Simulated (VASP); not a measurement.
**K (a cell with a defect): relaxation of the atoms with PBE**

Crystal: K (a cell with a defect).

```
K
1.0
    10.46000    0.00000    0.00000
     0.00000   10.46000    0.00000
     0.00000    0.00000   10.46000
K
17
Direct
  0.00000 0.00000 0.00000
  0.50000 0.00000 0.00000
  0.00000 0.50000 0.00000
  0.00000 0.00000 0.50000
  0.25000 0.25000 0.25000
  0.50000 0.50000 0.00000
  0.50000 0.00000 0.50000
  0.75000 0.25000 0.25000
  0.00000 0.50000 0.50000
  0.25000 0.75000 0.25000
  0.25000 0.25000 0.75000
  0.50000 0.50000 0.50000
  0.75000 0.75000 0.25000
  0.75000 0.25000 0.75000
  0.25000 0.75000 0.75000
  0.75000 0.75000 0.75000
  0.87000 0.74283 0.49652
```

| Property | Result |
| --- | --- |
| Program | VASP 6.6.1 |
| Task | relaxation of the atoms |
| Functional | PBE |
| Potentials or basis | VASP PAW PBE potentials, release 64 (K_sv) |
| Cutoff | 520 eV |
| k mesh | 1 × 1 × 1 |
| Occupations | fermi-dirac, width 0.05 eV |
| Spin | no spin polarisation |
| Dipole correction | no |
| Further INCAR settings | LREAL = Auto; ALGO = Normal; EDIFF = 1e-07; IBRION = 2; EDIFFG = -0.08; NSW = 45 |

```
Energy gained by relaxing    : 85.6 meV/atom
Ionic steps                  : 10
Pressure after relaxing      : 0.5 GPa
Largest force after relaxing : 0.079 eV/Å
```

Forces in eV/Å, atoms in the order of the input:
```
K   -0.002  0.001  0.001
K   -0.015 -0.010  0.009
K   -0.003 -0.006  0.001
K    0.011 -0.078  0.004
K    0.032  0.017 -0.013
K   -0.023  0.000  0.009
K    0.009  0.001  0.000
K   -0.001  0.002 -0.001
K    0.065 -0.011  0.003
K   -0.008  0.002 -0.004
K    0.029  0.016  0.006
K   -0.003 -0.013  0.001
K   -0.069  0.011 -0.034
K    0.000  0.002  0.000
K   -0.014  0.001 -0.003
K   -0.033  0.008 -0.024
K    0.024  0.057  0.045
```

Stress tensor (GPa, compression positive):
```
 0.39 -0.02  0.01
-0.02  0.55  0.00
 0.01  0.00  0.58
```

The path:
```tsv
step	energy change (eV)	largest force (eV/Å)	pressure (GPa)
1	0.0000	1.2469	0.69
2	-0.2382	1.0841	0.65
3	-0.7958	0.6997	0.57
4	-1.3324	0.2275	0.52
5	-1.3603	0.1966	0.53
6	-1.3602	0.2020	0.54
7	-1.3858	0.1740	0.53
8	-1.4391	0.0922	0.52
9	-1.4302	0.1607	0.52
10	-1.4556	0.0786	0.51
```

Final structure:
```
K
1.0
    10.46000    0.00000    0.00000
     0.00000   10.46000    0.00000
     0.00000    0.00000   10.46000
K
17
Direct
  0.00202 0.00235 0.00017
  0.48662 0.01467 0.99913
  0.00160 0.49816 0.00011
  0.03332 0.05875 0.50018
  0.26162 0.24834 0.23713
  0.48743 0.48618 0.99928
  0.50129 0.99892 0.49995
  0.74876 0.25015 0.24851
  0.03399 0.44187 0.50073
  0.24795 0.74963 0.25139
  0.26185 0.24832 0.76337
  0.50185 0.50160 0.49985
  0.71754 0.75111 0.19192
  0.74849 0.25009 0.75185
  0.24831 0.74969 0.74884
  0.71725 0.75104 0.80874
  0.87013 0.74195 0.49538
```

Levels at points of the mesh, in eV from the Fermi level:
```tsv
k point	band 71	band 72	band 73	band 74	band 75	band 76	band 77	band 78	band 79	band 80
(0.00, 0.00, 0.00)	-1.17	-1.06	-1.06	-1.05	-1.05	0.03	0.03	0.04	0.05	0.11
```

It took 22 min on 1 thread of Intel(R) Xeon(R) Platinum 8375C CPU @ 2.90GHz (Ice Lake), on a shared host, peak memory 0.99 GiB.

Caveat: the k points lie up to 0.60 Å⁻¹ apart; the relaxation stopped at a loose force limit of 0.08 eV/Å, so its end isn't a converged minimum.
